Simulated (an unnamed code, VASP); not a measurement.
# Two plane-wave programs on Si

```xyz
2
Lattice="2.6656 0.0000 0.0000 -1.3328 2.3085 0.0000 0.0000 0.0000 4.4964" Properties=species:S:1:pos:R:3 pbc="T T T"
Si    0.0000    1.5390    1.1241
Si    1.3328    0.7695    3.3723
```

Alike in both runs: task single point; functional LDA; k mesh 15 × 15 × 8; occupations fermi-dirac, width 0.1 eV; no spin polarisation.

|  | VASP | unnamed code |
| --- | --- | --- |
| version | VASP 6.6.1 | unnamed code |
| potentials or method | VASP PAW LDA potentials, release 64 (Si), cutoff 520 eV | plane waves (420 eV) with PAW, scalar-relativistic |
| valence electrons in the cell | 8 | 8 |

```tsv
	VASP	unnamed code	unnamed code less VASP
pressure (GPa)	-0.3	-0.3	-0.07
traceless stress, the component that is largest in VASP (GPa)	0.87	0.87	-0.003
```

LDA's correlation is that of Perdew and Zunger in VASP and of Perdew and Wang (1992) in the unnamed code.
